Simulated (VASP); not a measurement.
A run of VASP 6.6.1 is set up as follows.

INCAR

```
PREC = Accurate
ENCUT = 520
EDIFF = 1E-8
ISMEAR = -1
SIGMA = 0.03
LREAL = False
LASPH = True
NELM = 60
ALGO = Normal
ISIF = 2
LWAVE = False
LCHARG = False
GGA = PE
LEFG = True
NBANDS = 8
```

File KPOINTS:

```
Automatic mesh
0
Gamma
  14 14 14
```

File POSCAR:

```
Li
1.0
   -1.7062267300      1.7062267300      1.7062267300
    1.7062267300     -1.7062267300      1.7062267300
    1.7062267300      1.7062267300     -1.7062267300
Li
1
Direct
    0.0000000000      0.0000000000      0.0000000000
```

Potentials or basis: VASP PAW PBE potentials, release 64 (Li_sv).

Run with:

```bash
$ cat potpaw_PBE.64/Li_sv/POTCAR > POTCAR
$ mpirun -np 1 vasp_std > vasp.out
```

(1) Estimate the band gap on the k mesh.

Answers

(1) zero (an odd number of electrons rules out a gap without spin polarisation).

Cost: the VASP run behind this took 28 s on one MPI rank of Intel Xeon 8259CL. The host was shared with other jobs, which can slow a run.
